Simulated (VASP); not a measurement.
BaF2:

```xyz
3
Lattice="0.0000 3.0688 3.0688 3.0688 0.0000 3.0688 3.0688 3.0688 0.0000" Properties=species:S:1:pos:R:3 pbc="T T T"
Ba    0.0000    0.0000    0.0000
F     1.5344    1.5344    1.5344
F     4.6033    4.6033    4.6033
```

Base run:

```yaml
Program: VASP 6.6.1
Functional: r2SCAN
Potentials_or_basis: VASP PAW PBE potentials, release 64 (Ba_sv, F)
Cutoff: 660 eV
k_mesh: 7 × 7 × 7
Occupations: fermi-dirac, width 0.05 eV
Spin: no spin polarisation
```

Its results: band gap on the k mesh 7.48 eV (least direct gap 7.56 eV); pressure 2.8 GPa.

Problem. The run is repeated on the same cell with these changes: functional from r2SCAN to PBEsol; cutoff from 660 eV to 600 eV. What comes out?

Solution. Band gap on the k mesh 6.77 eV (least direct gap 6.85 eV); pressure 1.2 GPa.

Caveats: the PAW data sets were made with another functional, which shifts forces and pressure a little; spin-orbit coupling is left out, which moves the levels of the heavy elements; an odd mesh through Γ misses points on the zone boundary, where band edges can lie.

Wall times with 3 atoms in the input: PBEsol single point, 23 s; r2SCAN single point, 1.8 min. They ran on one MPI rank of AMD EPYC 7R13 (Zen 3). Launch command: `mpirun -np 1 vasp_std > vasp.out`. The times give a sense of scale, and aren't a controlled comparison. The hosts were shared with other jobs, which can slow a run.
